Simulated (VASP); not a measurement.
# ThBr2 (Fm-3m) in VASP: notebook

ThBr2 is run at these levels: PBEsol; tasks: single point.

Program: VASP 6.6.1. These are calculated values, not measurements. Logs are shortened: lines on timing, memory, paths and dates and some standing lists are left out, and cuts for length are marked.

### Step 1. The cell of the first run

It takes space group Fm-3m (No. 225, cubic). Conventional cell: a = 6.993 Å, b = 6.993 Å, c = 6.993 Å, α = 90.00°, β = 90.00°, γ = 90.00°. Within 4.0 Å of Th (site symmetry m-3m) lie 8 Br at 3.03 Å. Within 4.0 Å of Br (site symmetry -43m) lie 4 Th at 3.03 Å and 6 Br at 3.50 Å.

### Step 2. Single point, PBEsol

Input file INCAR:

```
SYSTEM = ThBr2
ALGO = Normal ; EDIFF = 1E-6
ENCUT = 520 ; GGA = PS
ISIF = 2 ; ISMEAR = 0
LASPH = .True. ; LCHARG = .False.
LREAL = .False. ; LWAVE = .False.
NBANDS = 20 ; NELM = 100
PREC = Accurate ; SIGMA = 0.05
```

Input file KPOINTS:

```
k-points
0
Gamma
  8 8 8
  0 0 0
```

Input file POSCAR:

```
ThBr2
1.0
    0.0000000000      3.4963524985      3.4963524985
    3.4963524985      0.0000000000      3.4963524985
    3.4963524985      3.4963524985      0.0000000000
Th Br
1 2
Direct
    0.0000000000      0.0000000000      0.0000000000
    0.2500000000      0.2500000000      0.2500000000
    0.7500000000      0.7500000000      0.7500000000
```

Potentials or basis: VASP PAW PBE potentials, release 64 (Th, Br).

Launch:

```sh
cat potpaw_PBE.64/Th/POTCAR potpaw_PBE.64/Br/POTCAR > POTCAR
mpirun -np 1 vasp_std > vasp.out
```

OUTCAR:

```text
SYSTEM = ThBr2
   EDIFF = 1E-6
   ENCUT = 520
   GGA = PS
   ISIF = 2
   ISMEAR = 0
   LASPH = .True.
   LREAL = .False.
   NELM = 100
   PREC = Accurate

 ion  position               nearest neighbor table
   1  0.000  0.000  0.000-   3 3.03   3 3.03   3 3.03   2 3.03   2 3.03   2 3.03   3 3.03   2 3.03

   2  0.250  0.250  0.250-   1 3.03   1 3.03   1 3.03   1 3.03
   3  0.750  0.750  0.750-   1 3.03   1 3.03   1 3.03   1 3.03

  LATTYP: Found a face centered cubic cell.
 ALAT       =     6.9927049970

  Lattice vectors:

 A1 = (   0.0000000000,   3.4963524985,   3.4963524985)
 A2 = (   3.4963524985,   0.0000000000,   3.4963524985)
 A3 = (   3.4963524985,   3.4963524985,   0.0000000000)

Analysis of symmetry for initial positions (statically):
=====================================================================
 Subroutine PRICEL returns:
 Original cell was already a primitive cell.

 Routine SETGRP: Setting up the symmetry group for a
 face centered cubic supercell.

 Subroutine GETGRP returns: Found 48 space group operations
 (whereof 48 operations were pure point group operations)
 out of a pool of 48 trial point group operations.

The static configuration has the point symmetry O_h .

Analysis of symmetry for dynamics (positions and initial velocities):
=====================================================================
 Subroutine PRICEL returns:
 Original cell was already a primitive cell.

 Routine SETGRP: Setting up the symmetry group for a
 face centered cubic supercell.

 Subroutine GETGRP returns: Found 48 space group operations
 (whereof 48 operations were pure point group operations)
 out of a pool of 48 trial point group operations.

The dynamic configuration has the point symmetry O_h .

 Subroutine INISYM returns: Found 48 space group operations
 (whereof 48 operations are pure point group operations),
 and found     1 'primitive' translations

----------------------------------------------------------------------------------------

                                     Primitive cell

  volume of cell :      85.4822

  direct lattice vectors                    reciprocal lattice vectors
     0.000000000  3.496352498  3.496352498    -0.143006176  0.143006176  0.143006176
     3.496352498  0.000000000  3.496352498     0.143006176 -0.143006176  0.143006176
     3.496352498  3.496352498  0.000000000     0.143006176  0.143006176 -0.143006176

  length of vectors
     4.944589122  4.944589122  4.944589122     0.247693962  0.247693962  0.247693962

  position of ions in fractional coordinates (direct lattice)
     0.000000000  0.000000000  0.000000000
     0.250000000  0.250000000  0.250000000
     0.750000000  0.750000000  0.750000000

  ion indices of the primitive-cell ions
   primitive index   ion index
                 1           1
                 2           2
                 3           3

----------------------------------------------------------------------------------------

 KPOINTS: k-points

Automatic generation of k-mesh.
 Grid dimensions read from file:
 generate k-points for:    8    8    8

 Generating k-lattice:

  Cartesian coordinates                     Fractional coordinates (reciprocal lattice)
    -0.017875772  0.017875772  0.017875772     0.125000000  0.000000000  0.000000000
     0.017875772 -0.017875772  0.017875772     0.000000000  0.125000000  0.000000000
     0.017875772  0.017875772 -0.017875772     0.000000000  0.000000000  0.125000000

  Length of vectors
     0.030961745  0.030961745  0.030961745

  Shift w.r.t. Gamma in fractional coordinates (k-lattice)
     0.000000000  0.000000000  0.000000000

 Subroutine IBZKPT returns following result:
 ===========================================

 Found     29 irreducible k-points:

 Following reciprocal coordinates:
            Coordinates               Weight
  0.000000  0.000000  0.000000      1.000000
  0.125000  0.000000  0.000000      8.000000
  0.250000  0.000000  0.000000      8.000000
  0.375000  0.000000  0.000000      8.000000
  0.500000  0.000000  0.000000      4.000000
  0.125000  0.125000  0.000000      6.000000
[... 16 lines left out ...]
  0.500000  0.250000  0.125000     48.000000
 -0.375000  0.250000  0.125000     24.000000
 [... further k-points ...]
   k-points           NKPTS =     29   k-points in BZ     NKDIM =     29   number of bands    NBANDS=     20
   number of dos      NEDOS =    301   number of ions     NIONS =      3
   total plane-waves  NPLWV =  64000
   dimension x,y,z NGX =    40 NGY =   40 NGZ =   40
   dimension x,y,z NGXF=    80 NGYF=   80 NGZF=   80
   ions per type =               1   2
   NGX,Y,Z   is equivalent  to a cutoff of  13.45, 13.45, 13.45 a.u.
   NGXF,Y,Z  is equivalent  to a cutoff of  26.90, 26.90, 26.90 a.u.
 SYSTEM =  ThBr2
   PREC   = accura    normal or accurate (medium, high low for compatibility)
   ISTART =      0    job   : 0-new  1-cont  2-samecut
   ICHARG =      2    charge: 1-file 2-atom 10-const
   ISPIN  =      1    spin polarized calculation?
   LNONCOLLINEAR =      F non collinear calculations
   LSORBIT =      F    spin-orbit coupling
   LASPH  =      T    aspherical Exc in radial PAW
   ENCUT  =  520.0 eV  38.22 Ry    6.18 a.u.   9.19  9.19  9.19*2*pi/ulx,y,z
   NELM   =    100;   NELMIN=  2; NELMDL= -5     # of ELM steps
   EDIFF  = 0.1E-05   stopping-criterion for ELM
   LREAL  =      F    real-space projection
   EDIFFG = 0.1E-04   stopping-criterion for IOM
   NSW    =      0    number of steps for IOM
   IBRION =     -1    ionic relax: 0-MD 1-quasi-New 2-CG
   NFREE  =      0    steps in history (QN), initial steepest desc. (CG)
   ISIF   =      2    stress and relaxation
   ISYM   =      2    0-nonsym 1-usesym 2-fastsym
   POTIM  = 0.5000    time-step for ionic-motion
   TEBEG  =    0.0;   TEEND  =   0.0 temperature during run
   PSTRESS=    0.0 pullay stress
   NELECT =      26.0000    total number of electrons
   NUPDOWN=      -1.0000    fix difference up-down
   EMIN   =  10.00;   EMAX   =-10.00  energy-range for DOS
   EFERMI =   0.00;   METHOD = LEGACY
   ISMEAR =     0;   SIGMA  =   0.05  broadening in eV -4-tet -1-fermi 0-gaus
   EFERMI_NEDOS =   21; number of points for ismear=-14 and -15
   IALGO  =     38    algorithm
   IMIX   =      4    mixing-type and parameters
     AMIX     =   0.40;   BMIX     =  1.00
     AMIX_MAG =   1.60;   BMIX_MAG =  1.00
  volume/ion in A,a.u.               =      28.49       192.29
  Fermi-wavevector in a.u.,A,eV,Ry     =   1.100966  2.080525 16.491990  1.212127
  Thomas-Fermi vector in A             =   2.237386
   LORBIT       =      0    0 simple, 1 ext, 2 COOP (PROOUT), +10 PAW based schemes
   GGA     = PS    functional components
   LHFCALC =     F    Hartree Fock is set to
   AEXX    =    0.0000 exact exchange contribution
   IVDW    =     0    specifies the selected vdW correction
   LEPSILON=     F    determine dielectric tensor
   LRPA    =     F    only Hartree local field effects (RPA)
 non-spin polarized calculation
 Gauss-broadening in eV      SIGMA  =   0.05
  energy-cutoff  :      520.00
  volume of cell :       85.48
 maximum number of plane-waves:      2332
 NGX is ok and might be reduce to    40
   NGX = 19   NGY = 19   NGZ = 19

 number of electron      25.9999998 magnetization

 Free energy of the ion-electron system (eV)
  ---------------------------------------------------
  ext. energy  EPLUGINS =         0.00000000
  ---------------------------------------------------
  free energy    TOTEN  =       -14.66761128 eV

  energy without entropy =      -14.66455093  energy(sigma->0) =      -14.66608111

 E-fermi :   6.6203     XC(G=0):  -9.8516

 val. band max:        6.5939564051   @ k =   0.2500   0.1250   0.0000
 cond. band min:       6.6370095733   @ k =  -0.1250   0.1250   0.0000
 fundamental gap:      0.0430531682
 Fermi energy:         6.6203386444

 k-point     1 :       0.0000    0.0000    0.0000
  band No.  band energies     occupation
      1     -34.3609      2.00000
      2     -12.3700      2.00000
      3     -12.3700      2.00000
      4     -12.3700      2.00000
      5     -11.7641      2.00000
      6     -10.6388      2.00000
[... 12 lines left out ...]
     19       7.9351      0.00000
     20       8.0945      0.00000

 k-point     2 :       0.1250    0.0000    0.0000
  band No.  band energies     occupation
      1     -34.3602      2.00000
      2     -12.6449      2.00000
      3     -12.3764      2.00000
      4     -12.3764      2.00000
      5     -11.4372      2.00000
      6     -10.6819      2.00000
[... 12 lines left out ...]
     19       7.8675      0.00000
     20       7.9586      0.00000

 k-point     3 :       0.2500    0.0000    0.0000
  band No.  band energies     occupation
      1     -34.3584      2.00000
      2     -12.9838      2.00000
      3     -12.3919      2.00000
      4     -12.3919      2.00000
      5     -11.1466      2.00000
      6     -10.5946      2.00000
[... 12 lines left out ...]
     19       7.9310      0.00000
     20       8.0217      0.00000

 k-point     4 :       0.3750    0.0000    0.0000
  band No.  band energies     occupation
      1     -34.3566      2.00000
      2     -13.2004      2.00000
      3     -12.4072      2.00000
      4     -12.4072      2.00000
      5     -11.2153      2.00000
      6     -10.2451      2.00000
[... 12 lines left out ...]
     19       7.9683      0.00000
     20       8.0161      0.00000

 k-point     5 :       0.5000    0.0000    0.0000
  band No.  band energies     occupation
      1     -34.3558      2.00000
      2     -13.2734      2.00000
      3     -12.4135      2.00000
      4     -12.4135      2.00000
      5     -11.2691      2.00000
      6     -10.0838      2.00000
[... 12 lines left out ...]
     19       8.0199      0.00000
     20       8.0207      0.00000
[... 353 lines left out ...]
      6      -9.9553      2.00000
[... 12 lines left out ...]
     19       7.7989      0.00000
     20       7.8845      0.00000

 k-point    22 :       0.3750    0.2500    0.1250
  band No.  band energies     occupation
      1     -34.3570      2.00000
      2     -13.0988      2.00000
      3     -12.5427      2.00000
      4     -12.4124      2.00000
      5     -10.7730      2.00000
      6     -10.6650      2.00000
[... 12 lines left out ...]
     19       7.7816      0.00000
     20       7.9547      0.00000

 k-point    23 :       0.5000    0.2500    0.1250
  band No.  band energies     occupation
      1     -34.3556      2.00000
      2     -13.1682      2.00000
      3     -12.7154      2.00000
      4     -12.4293      2.00000
      5     -10.7687      2.00000
      6     -10.3724      2.00000
[... 12 lines left out ...]
     19       7.8158      0.00000
     20       7.9920      0.00000

 k-point    24 :      -0.3750    0.2500    0.1250
  band No.  band energies     occupation
      1     -34.3550      2.00000
      2     -13.1756      2.00000
      3     -12.8030      2.00000
      4     -12.4370      2.00000
      5     -10.7730      2.00000
      6     -10.2443      2.00000
[... 12 lines left out ...]
     19       7.8321      0.00000
     20       8.0383      0.00000

 [... further k-points ...]

------------------------ aborting loop because EDIFF is reached ----------------------------------------

  FORCE on cell =-STRESS in cart. coord.  units (eV):
  Direction    XX          YY          ZZ          XY          YZ          ZX
  --------------------------------------------------------------------------------------
  -------------------------------------------------------------------------------------
  Total        0.0650248      0.0650248      0.0650248      0.0000000     -0.0000000     -0.0000000
  in kB        1.2187482      1.2187482      1.2187482      0.0000000     -0.0000000     -0.0000000
  external PRESSURE =       1.2187482 kB  Pullay stress =       0.0000000 kB

 VOLUME and BASIS-vectors are now :
 -----------------------------------------------------------------------------
  energy-cutoff  :      520.00
  volume of cell :       85.48
      direct lattice vectors                 reciprocal lattice vectors
     0.000000000  3.496352498  3.496352498    -0.143006176  0.143006176  0.143006176
     3.496352498  0.000000000  3.496352498     0.143006176 -0.143006176  0.143006176
     3.496352498  3.496352498  0.000000000     0.143006176  0.143006176 -0.143006176

 POSITION                                       TOTAL-FORCE (eV/Angst)
 -----------------------------------------------------------------------------------
      0.00000      0.00000      0.00000        -0.000000     -0.000000     -0.000000
      1.74818      1.74818      1.74818         0.000000      0.000000      0.000000
      5.24453      5.24453      5.24453        -0.000000     -0.000000     -0.000000
 -----------------------------------------------------------------------------------
    total drift:                               -0.000000     -0.000000      0.000000

  FREE ENERGIE OF THE ION-ELECTRON SYSTEM (eV)
  ---------------------------------------------------
  free  energy   TOTEN  =       -14.6676112849 eV

  energy  without entropy=      -14.6645509300  energy(sigma->0) =      -14.66608111
```

It took 46 s on 1 thread of AMD EPYC 9R14 (Zen 4), shared host; peak memory 0.24 GiB.

What came out:

```
Free energy            : -14.6676 eV
Pressure               : 0.1 GPa
Band gap on the k mesh : zero (bands 13 and 14 overlap by 0.76 eV)
```

Levels at points of the mesh, in eV from the Fermi level:
```
           k point  band 10  band 11  band 12  band 13  band 14  band 15  band 16  band 17
(0.00, 0.00, 0.00)    -4.80    -4.80    -4.80    -0.49    -0.49     0.21     1.10     1.10
(0.50, 0.00, 0.00)    -6.02    -5.59    -5.59     0.21     0.24     0.24     0.81     0.81
(0.50, 0.50, 0.00)    -5.13    -5.13    -4.58    -0.75     0.28     0.79     0.79     1.09
```

Caveat: the PAW data sets were made with another functional, which shifts forces and pressure a little; spin-orbit coupling is left out, which moves the levels of the heavy elements.

### Step 3. Single point, PBEsol

This run uses another cell than the first one, of 35.12 Å³/atom.

Input file INCAR:

```
  PREC = Accurate
  ENCUT = 520
  EDIFF = 1E-6
  ISMEAR = 0
  SIGMA = 0.05
  LREAL = F
  LASPH = T
  NELM = 60
  ALGO = Normal
  ISIF = 2
  LWAVE = F
  LCHARG = F
  GGA = PS
  NBANDS = 20
```

Input file KPOINTS:

```
regular mesh
0
Gamma
  4 4 4
```

Input file POSCAR:

```
ThBr2
1.0
    0.0000000000      3.7485451898      3.7485451898
    3.7485451898      0.0000000000      3.7485451898
    3.7485451898      3.7485451898      0.0000000000
Th Br
1 2
Direct
    0.0000000000      0.0000000000      0.0000000000
    0.2500000000      0.2500000000      0.2500000000
    0.7500000000      0.7500000000      0.7500000000
```

Potentials or basis: VASP PAW PBE potentials, release 64 (Th, Br).

Launch:

```sh
cat potpaw_PBE.64/Th/POTCAR potpaw_PBE.64/Br/POTCAR > POTCAR
mpirun -np 1 vasp_std > vasp.out
```

Wall time 19 s (1 thread of AMD EPYC 9R14 (Zen 4), shared host); peak memory 0.21 GiB.

The run converged. Its results:

```yaml
Free_energy: -14.0936 eV
Pressure: -7.7 GPa
Band_gap_on_the_k_mesh: zero (bands 13 and 14 overlap by 0.42 eV)
```

Levels at points of the mesh, in eV from the Fermi level:
| k point | band 11 | band 12 | band 13 | band 14 | band 15 | band 16 |
| --- | --- | --- | --- | --- | --- | --- |
| (0.00, 0.00, 0.00) | -4.64 | -4.64 | -0.59 | -0.30 | -0.30 | 0.59 |
| (0.50, 0.00, 0.00) | -5.30 | -5.30 | 0.13 | 0.19 | 0.19 | 0.43 |
| (0.50, 0.50, 0.00) | -4.84 | -4.43 | -0.62 | 0.16 | 0.42 | 0.42 |

Caveat: the k points lie up to 0.36 Å⁻¹ apart; the PAW data sets were made with another functional, which shifts forces and pressure a little; spin-orbit coupling is left out, which moves the levels of the heavy elements.

(Continued in part 2 of 2.)

The gap in the log of VASP goes by the Fermi energy; the results here count the filled bands.